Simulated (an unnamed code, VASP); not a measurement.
# HfH2 in VASP and in the unnamed code

```
CELL_PARAMETERS angstrom
-1.71095 1.71095 2.25259
1.71095 -1.71095 2.25259
1.71095 1.71095 -2.25259
ATOMIC_POSITIONS crystal
Hf 0.00000 0.00000 0.00000
H 0.75000 0.25000 0.50000
H 0.25000 0.75000 0.50000
```

Alike in both runs: task single point; functional r2SCAN; k mesh 22 × 22 × 22; occupations gaussian, width 0.15 eV; no spin polarisation.

|  | VASP | unnamed code |
| --- | --- | --- |
| version | VASP 6.6.1 | unnamed code |
| potentials or method | VASP PAW PBE potentials, release 64 (Hf_pv, H) | scalar-relativistic, plane waves, PAW |
| plane-wave cutoff (eV) | 520 | 500 |
| valence electrons in the cell | 12 | 28 |

```csv
,VASP,unnamed code,unnamed code less VASP
gap on the k mesh at the Fermi level (eV),none,none,-
pressure (GPa),-3.5,-2.5,+1.05
"traceless stress, the component that is largest in VASP (GPa)",-2.20,-2.27,-0.075
```

VASP's potentials were made for PBE, not for r2SCAN. A gap of «none» marks a metal or a gap that the smearing closes. With one functional, cell and mesh, what is left measures potentials, basis and numerics. VASP's potentials hold 12 valence electrons a cell and the unnamed code's 28, so a difference there can come from the potentials and not from the codes.

Spin-orbit coupling is off throughout.

Cost of the runs:

|  | VASP | unnamed code |
| --- | --- | --- |
| wall time | not given | 48 s |
| run on | 1 core | 1 thread |
| processor | Intel Xeon 6975P-C (Granite Rapids) | Arm Neoverse V2 |
| launch command | `mpirun -np 1 vasp_std > vasp.out` | `dft run input.yaml --threads 1 --pin off --max-ram 2560MiB --backend cpu --events-out ev --progress --plain --runs-dir out` |

Each time is that of a single run on a host shared with other jobs, which can slow it. A run may also have computed things that aren't shown. The unnamed code was a development build.
